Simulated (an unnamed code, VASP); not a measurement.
## FeO: VASP beside the unnamed code

```xyz
2
Lattice="0.0000 2.1838 2.1838 2.1838 0.0000 2.1838 2.1838 2.1838 0.0000" Properties=species:S:1:pos:R:3 pbc="T T T"
Fe    0.0000    0.0000    0.0000
O     2.1838    2.1838    2.1838
```

Alike in both runs: task single point; functional revPBE; k mesh 11 × 11 × 11; occupations fermi-dirac, width 0.05 eV; collinear spin.

```csv
,VASP,unnamed code
version,VASP 6.6.1,unnamed code
potentials or method,"VASP PAW PBE potentials, release 64 (Fe, O)",unnamed-code PAW
plane-wave cutoff (eV),520,420
valence electrons in the cell,14,22
```

|  | VASP | unnamed code | unnamed code less VASP |
| --- | --- | --- | --- |
| gap on the k mesh at the Fermi level (eV) | none | none | - |
| pressure (GPa) | -3.0 | -3.0 | +0.04 |
| net moment per atom (μB) | 2.00 | 2.00 | 0.000 |
| size of the moment on the site where the two differ most (μB) | 3.63 | 3.48 | -0.156 |

VASP's potentials were made for PBE, not for revPBE. Site moments also hang on the region over which each program counts them. A gap of «none» marks a metal or a gap that the smearing closes. VASP's potentials hold 14 valence electrons a cell and the unnamed code's 22, so a difference there can come from the potentials and not from the codes.

Run times:

|  | VASP | unnamed code |
| --- | --- | --- |
| wall time | not given | 1.8 s |
| run on | 1 core | 2 threads |
| processor | Intel Xeon 8259CL | Arm Neoverse V2 |
| launch command | `mpirun -np 1 vasp_std > vasp.out` | `dft run input.yaml --threads 2 --pin off --max-ram 5120MiB --backend cpu --events-out ev --progress --plain --runs-dir out` |

Each time is that of a single run on a shared host, so it is rough. A time includes anything else that the run computed. The unnamed code was a development build.
